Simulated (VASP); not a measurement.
# InAs in VASP: notebook

The runs below take InAs through single point, with PBE+D3(BJ).

Everything below comes from runs of VASP 6.6.1. Logs are shortened: lines on timing, memory, paths and dates and some standing lists are left out, and cuts for length are marked.

**1. The cell of the first run**

The cell holds a slab with vacuum, 2 atoms: a = 4.335 Å, b = 4.335 Å, c = 17.970 Å, α = 90.00°, β = 90.00°, γ = 120.00°.

**2. Single point, PBE+D3(BJ)**

The input, INCAR:

```
PREC = Accurate ; ENCUT = 400
EDIFF = 1E-6 ; ISMEAR = 0
SIGMA = 0.05 ; LREAL = F
LASPH = T ; NELM = 120
ALGO = Normal ; ISIF = 2
LWAVE = F ; LCHARG = T
LDIPOL = T ; IDIPOL = 3
DIPOL = 0.5 0.5 0.241 ; GGA = PE
IVDW = 12 ; LELF = T
LVHAR = T ; LVACPOTAV = T
NBANDS = 16 ; GGA_COMPAT = F
NELMDL = -8
```

The input, KPOINTS:

```
regular mesh
0
Gamma
  6 6 1
```

The input, POSCAR:

```
InAs
1.0
    4.3349661218      0.0000000000      0.0000000000
   -2.1674830609      3.7541907860      0.0000000000
    0.0000000000      0.0000000000     17.9697400853
In As
1 1
Direct
    0.3333333333      0.6666666667      0.2598668686
    0.6666666667      0.3333333333      0.2225964305
```

Potentials or basis: VASP PAW PBE potentials, release 64 (In_d, As).

Command:

```console
> cat potpaw_PBE.64/In_d/POTCAR potpaw_PBE.64/As/POTCAR > POTCAR
> mpirun -np 1 vasp_std > vasp.out
```

OUTCAR:

```text
PREC = Accurate
   ENCUT = 400
   EDIFF = 1E-6
   ISMEAR = 0
   LREAL = F
   LASPH = T
   NELM = 120
   ISIF = 2
   GGA = PE
   IVDW = 12
   NELMDL = -8
 IVDW          = 12

 ion  position               nearest neighbor table
   1  0.333  0.667  0.260-   2 2.59   2 2.59   2 2.59
   2  0.667  0.333  0.223-   1 2.59   1 2.59   1 2.59

  LATTYP: Found a hexagonal cell.
 ALAT       =     4.3349661218
 C/A-ratio  =     4.1453011582

  Lattice vectors:

 A1 = (   4.3349661218,   0.0000000000,   0.0000000000)
 A2 = (  -2.1674830609,   3.7541907860,   0.0000000000)
 A3 = (   0.0000000000,   0.0000000000,  17.9697400853)

Analysis of symmetry for initial positions (statically):
=====================================================================
 Subroutine PRICEL returns:
 Original cell was already a primitive cell.

 Routine SETGRP: Setting up the symmetry group for a
 hexagonal supercell.

 Subroutine GETGRP returns: Found  6 space group operations
 (whereof  6 operations were pure point group operations)
 out of a pool of 24 trial point group operations.

The static configuration has the point symmetry C_3v.

Analysis of symmetry for dynamics (positions and initial velocities):
=====================================================================
 Subroutine PRICEL returns:
 Original cell was already a primitive cell.

 Routine SETGRP: Setting up the symmetry group for a
 hexagonal supercell.

 Subroutine GETGRP returns: Found  6 space group operations
 (whereof  6 operations were pure point group operations)
 out of a pool of 24 trial point group operations.

The dynamic configuration has the point symmetry C_3v.

 Subroutine INISYM returns: Found  6 space group operations
 (whereof  6 operations are pure point group operations),
 and found     1 'primitive' translations

----------------------------------------------------------------------------------------

                                     Primitive cell

  volume of cell :     292.4448

  direct lattice vectors                    reciprocal lattice vectors
     4.334966122  0.000000000  0.000000000     0.230682310  0.133184494  0.000000000
    -2.167483061  3.754190786  0.000000000     0.000000000  0.266368988  0.000000000
     0.000000000  0.000000000 17.969740085     0.000000000  0.000000000  0.055649108

  length of vectors
     4.334966122  4.334966122 17.969740085     0.266368988  0.266368988  0.055649108

  position of ions in fractional coordinates (direct lattice)
     0.333333333  0.666666667  0.259866869
     0.666666667  0.333333333  0.222596430

  ion indices of the primitive-cell ions
   primitive index   ion index
                 1           1
                 2           2

----------------------------------------------------------------------------------------

 KPOINTS: regular mesh

Automatic generation of k-mesh.
 Grid dimensions read from file:
 generate k-points for:    6    6    1

 Generating k-lattice:

  Cartesian coordinates                     Fractional coordinates (reciprocal lattice)
     0.038447052  0.022197416  0.000000000     0.166666667  0.000000000  0.000000000
     0.000000000  0.044394831  0.000000000     0.000000000  0.166666667  0.000000000
     0.000000000  0.000000000  0.055649108     0.000000000  0.000000000  1.000000000

  Length of vectors
     0.044394831  0.044394831  0.055649108

  Shift w.r.t. Gamma in fractional coordinates (k-lattice)
     0.000000000  0.000000000  0.000000000

 Subroutine IBZKPT returns following result:
 ===========================================

 Found      7 irreducible k-points:

 Following reciprocal coordinates:
            Coordinates               Weight
  0.000000  0.000000  0.000000      1.000000
  0.166667  0.000000  0.000000      6.000000
  0.333333  0.000000  0.000000      6.000000
  0.500000  0.000000  0.000000      3.000000
  0.166667  0.166667  0.000000      6.000000
  0.333333  0.166667  0.000000     12.000000
  0.333333  0.333333  0.000000      2.000000
   k-points           NKPTS =      7   k-points in BZ     NKDIM =      7   number of bands    NBANDS=     16
   number of dos      NEDOS =    301   number of ions     NIONS =      2
   total plane-waves  NPLWV =  94080
   dimension x,y,z NGX =    28 NGY =   28 NGZ =  120
   dimension x,y,z NGXF=    56 NGYF=   56 NGZF=  240
   ions per type =               1   1
   NGX,Y,Z   is equivalent  to a cutoff of  10.74, 10.74, 11.10 a.u.
   NGXF,Y,Z  is equivalent  to a cutoff of  21.48, 21.48, 22.20 a.u.
 SYSTEM =  unknown system
   PREC   = accura    normal or accurate (medium, high low for compatibility)
   ISTART =      0    job   : 0-new  1-cont  2-samecut
   ICHARG =      2    charge: 1-file 2-atom 10-const
   ISPIN  =      1    spin polarized calculation?
   LNONCOLLINEAR =      F non collinear calculations
   LSORBIT =      F    spin-orbit coupling
   LASPH  =      T    aspherical Exc in radial PAW
   ENCUT  =  400.0 eV  29.40 Ry    5.42 a.u.   7.07  7.07 29.30*2*pi/ulx,y,z
   NELM   =    120;   NELMIN=  2; NELMDL= -8     # of ELM steps
   EDIFF  = 0.1E-05   stopping-criterion for ELM
   LREAL  =      F    real-space projection
   EDIFFG = 0.1E-04   stopping-criterion for IOM
   NSW    =      0    number of steps for IOM
   IBRION =     -1    ionic relax: 0-MD 1-quasi-New 2-CG
   NFREE  =      0    steps in history (QN), initial steepest desc. (CG)
   ISIF   =      2    stress and relaxation
   ISYM   =      2    0-nonsym 1-usesym 2-fastsym
   POTIM  = 0.5000    time-step for ionic-motion
   TEBEG  =    0.0;   TEEND  =   0.0 temperature during run
   PSTRESS=    0.0 pullay stress
   NELECT =      18.0000    total number of electrons
   NUPDOWN=      -1.0000    fix difference up-down
   EMIN   =  10.00;   EMAX   =-10.00  energy-range for DOS
   EFERMI =   0.00;   METHOD = LEGACY
   ISMEAR =     0;   SIGMA  =   0.05  broadening in eV -4-tet -1-fermi 0-gaus
   EFERMI_NEDOS =   21; number of points for ismear=-14 and -15
   IALGO  =     38    algorithm
   IMIX   =      4    mixing-type and parameters
     AMIX     =   0.40;   BMIX     =  1.00
     AMIX_MAG =   1.60;   BMIX_MAG =  1.00
  volume/ion in A,a.u.               =     146.22       986.76
  Fermi-wavevector in a.u.,A,eV,Ry     =   0.646375  1.221471  5.684518  0.417800
  Thomas-Fermi vector in A             =   1.714337
   LORBIT       =      0    0 simple, 1 ext, 2 COOP (PROOUT), +10 PAW based schemes
   GGA     = PE    functional components
   LHFCALC =     F    Hartree Fock is set to
   AEXX    =    0.0000 exact exchange contribution
   IVDW    =    12    specifies the selected vdW correction
   LEPSILON=     F    determine dielectric tensor
   LRPA    =     F    only Hartree local field effects (RPA)
 non-spin polarized calculation
 Gauss-broadening in eV      SIGMA  =   0.05
  energy-cutoff  :      400.00
  volume of cell :      292.44
 maximum number of plane-waves:      5332
   NGX = 15   NGY = 15   NGZ = 59

 number of electron      17.9999989 magnetization

 dipolmoment           0.000000      0.000000     -0.085619 electrons x Angstroem

 Free energy of the ion-electron system (eV)
  ---------------------------------------------------
  ext. energy  EPLUGINS =         0.00000000
  ---------------------------------------------------
  free energy    TOTEN  =        -6.90357682 eV

  energy without entropy =       -6.90357682  energy(sigma->0) =       -6.90357682

 E-fermi :  -3.0476     XC(G=0):  -2.4456

 val. band max:       -3.2862546795   @ k =   0.0000   0.0000   0.0000
 cond. band min:      -2.4384629126   @ k =   0.0000   0.0000   0.0000
 fundamental gap:      0.8477917670
 Fermi energy:        -3.0475978184

 k-point     1 :       0.0000    0.0000    0.0000
  band No.  band energies     occupation
      1     -17.3761      2.00000
      2     -17.2614      2.00000
      3     -17.2614      2.00000
      4     -17.1754      2.00000
      5     -17.1754      2.00000
      6     -13.6870      2.00000
[... 8 lines left out ...]
     15       1.8038      0.00000
     16       2.6275      0.00000

 k-point     2 :       0.1667    0.0000    0.0000
  band No.  band energies     occupation
      1     -17.3718      2.00000
      2     -17.2708      2.00000
      3     -17.2568      2.00000
      4     -17.1796      2.00000
      5     -17.1666      2.00000
      6     -13.4781      2.00000
[... 8 lines left out ...]
     15       2.4925      0.00000
     16       2.6796      0.00000

 k-point     3 :       0.3333    0.0000    0.0000
  band No.  band energies     occupation
      1     -17.3749      2.00000
      2     -17.2782      2.00000
      3     -17.2512      2.00000
      4     -17.1874      2.00000
      5     -17.1453      2.00000
      6     -12.9586      2.00000
[... 8 lines left out ...]
     15       3.7054      0.00000
     16       3.8547      0.00000

 k-point     4 :       0.5000    0.0000    0.0000
  band No.  band energies     occupation
      1     -17.3824      2.00000
      2     -17.2766      2.00000
      3     -17.2496      2.00000
      4     -17.1908      2.00000
      5     -17.1332      2.00000
      6     -12.6095      2.00000
[... 8 lines left out ...]
     15       4.1955      0.00000
     16       4.2857      0.00000

 k-point     5 :       0.1667    0.1667    0.0000
  band No.  band energies     occupation
      1     -17.3699      2.00000
      2     -17.2791      2.00000
      3     -17.2530      2.00000
      4     -17.1844      2.00000
      5     -17.1530      2.00000
      6     -13.1072      2.00000
[... 8 lines left out ...]
     15       2.9341      0.00000
     16       3.5006      0.00000

 k-point     6 :       0.3333    0.1667    0.0000
  band No.  band energies     occupation
      1     -17.3741      2.00000
      2     -17.2789      2.00000
      3     -17.2525      2.00000
      4     -17.1880      2.00000
      5     -17.1398      2.00000
      6     -12.6211      2.00000
[... 8 lines left out ...]
     15       3.9043      0.00000
     16       4.0664      0.00000

 k-point     7 :       0.3333    0.3333    0.0000
  band No.  band energies     occupation
      1     -17.3695      2.00000
      2     -17.2794      2.00000
      3     -17.2549      2.00000
      4     -17.1861      2.00000
      5     -17.1420      2.00000
      6     -12.4261      2.00000
[... 8 lines left out ...]
     15       4.0854      0.00000
     16       4.2821      0.00000

------------------------ aborting loop because EDIFF is reached ----------------------------------------

 Edisp (eV)   -0.26715

 E8    (eV) :    -0.1315

  FORCE on cell =-STRESS in cart. coord.  units (eV):
  Direction    XX          YY          ZZ          XY          YZ          ZX
  --------------------------------------------------------------------------------------
  -------------------------------------------------------------------------------------
  Total       0.02662     0.02662    -0.01130     0.00000     0.00000    -0.00000
  in kB       0.14582     0.14582    -0.06190     0.00000     0.00000    -0.00000
  external pressure =        0.08 kB  Pullay stress =        0.00 kB

 VOLUME and BASIS-vectors are now :
 -----------------------------------------------------------------------------
  energy-cutoff  :      400.00
  volume of cell :      292.44
      direct lattice vectors                 reciprocal lattice vectors
     4.334966122  0.000000000  0.000000000     0.230682310  0.133184494  0.000000000
    -2.167483061  3.754190786  0.000000000     0.000000000  0.266368988  0.000000000
     0.000000000  0.000000000 17.969740085     0.000000000  0.000000000  0.055649108

 POSITION                                       TOTAL-FORCE (eV/Angst)
 -----------------------------------------------------------------------------------
     -0.00000      2.50279      4.66974        -0.000000      0.000000      0.014078
      2.16748      1.25140      4.00000         0.000000     -0.000000     -0.014078
 -----------------------------------------------------------------------------------
    total drift:                               -0.000001      0.000001     -0.001196

  FREE ENERGIE OF THE ION-ELECTRON SYSTEM (eV)
  ---------------------------------------------------
  free  energy   TOTEN  =        -7.1707229279 eV

  energy  without entropy=       -7.1707229279  energy(sigma->0) =       -7.17072293

 vacuum level on the upper side and lower side of the slab         1.225         2.176
```

It took 36 s on 1 thread of Intel Xeon 8481C, shared host; peak memory 0.3 GiB.

Results:

```
Free energy                : -7.1707 eV
Largest force              : 0.014 eV/Å
Band gap on the k mesh     : 0.85 eV
Dispersion energy per atom : -0.134 eV
```

Forces in eV/Å, atoms in the order of the input:
```
In   0.000  0.000  0.014
As   0.000  0.000 -0.014
```

Caveat: spin-orbit coupling is left out, which moves the levels of the heavy elements.

**3. Single point, PBE+D3(BJ)**

This run uses another cell than the first one.

The input, INCAR:

```
PREC = Accurate ; ENCUT = 400
EDIFF = 1E-6 ; ISMEAR = 0
SIGMA = 0.01 ; LREAL = F
LASPH = T ; NELM = 120
ALGO = Normal ; ISIF = 2
LWAVE = F ; LCHARG = F
LDIPOL = T ; IDIPOL = 3
DIPOL = 0.5 0.5 0.500 ; GGA = PE
IVDW = 12 ; NBANDS = 16
GGA_COMPAT = F ; NELMDL = -8
```

The input, KPOINTS:

```
regular mesh
0
Gamma
  9 9 1
```

The input, POSCAR:

```
InAs
1.0
    4.3349661218      0.0000000000      0.0000000000
   -2.1674830609      3.7541907860      0.0000000000
    0.0000000000      0.0000000000     28.0000000000
In As
1 1
Direct
    0.3333333333      0.6666666667      0.5119596444
    0.6666666667      0.3333333333      0.4880403556
```

Potentials or basis: VASP PAW PBE potentials, release 64 (In_d, As).

Command:

```console
> cat potpaw_PBE.64/In_d/POTCAR potpaw_PBE.64/As/POTCAR > POTCAR
> mpirun -np 1 vasp_std > vasp.out
```

Run time: 1.8 min. Hardware: 1 thread of Intel Xeon 8481C, shared host; peak memory 0.42 GiB.

It converged, with:

| Item | Value |
| --- | --- |
| Free energy | -7.1814 eV |
| Largest force | 0.003 eV/Å |
| Band gap on the k mesh | 0.85 eV |
| Dispersion energy per atom | -0.133 eV |

Forces on the atoms (eV/Å):
```
In   0.000  0.000  0.003
As   0.000  0.000 -0.003
```

Levels at points of the mesh, in eV from the valence-band top:
| k point | band 5 | band 6 | band 7 | band 8 | band 9 | band 10 | band 11 | band 12 | band 13 | band 14 |
| --- | --- | --- | --- | --- | --- | --- | --- | --- | --- | --- |
| (0.00, 0.00, 0.00) | -13.88 | -10.40 | -2.29 | 0.00 | 0.00 | 0.85 | 3.18 | 4.61 | 4.99 | 4.99 |

Caveat: spin-orbit coupling is left out, which moves the levels of the heavy elements.
